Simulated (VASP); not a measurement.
Input of a VASP 6.6.1 run:

The input INCAR:

```
  PREC = Accurate
  ENCUT = 600
  EDIFF = 1E-6
  ISMEAR = 0
  SIGMA = 0.01
  LREAL = F
  LASPH = T
  NELM = 120
  ALGO = Normal
  ISIF = 2
  LWAVE = F
  LCHARG = F
  NBANDS = 15
  GGA_COMPAT = F
```

The input KPOINTS:

```
Automatic mesh
0
Gamma
  8 8 8
```

Contents of POSCAR:

```
YN
1.0
    0.0000000000      2.6479930000      2.6479930000
    2.6479930000      0.0000000000      2.6479930000
    2.6479930000      2.6479930000      0.0000000000
Y N
1 1
Direct
    0.0000000000      0.0000000000      0.0000000000
    0.2500000000      0.2500000000      0.2500000000
```

Potentials or basis: VASP PAW LDA potentials, release 64 (Y_sv, N).

Run with:

```sh
$ cat potpaw_LDA.64/Y_sv/POTCAR potpaw_LDA.64/N/POTCAR > POTCAR
$ mpirun -np 1 vasp_std > vasp.out
```

**Question.** What does it give for the pressure?

**Answer.** -7.0 GPa.

**Question.** Estimate the band gap on the k mesh.

**Answer.** 1.94 eV, indirect (least direct gap 2.09 eV).

A k mesh can miss the band edges. LDA gaps usually lie below the measured ones, often by a third to a half.

Timing: the LDA single point behind this (2 atoms in its input) needed 18 s (wall time) on one MPI rank of Intel Xeon Platinum 8488C (Sapphire Rapids). The host was shared with other jobs.
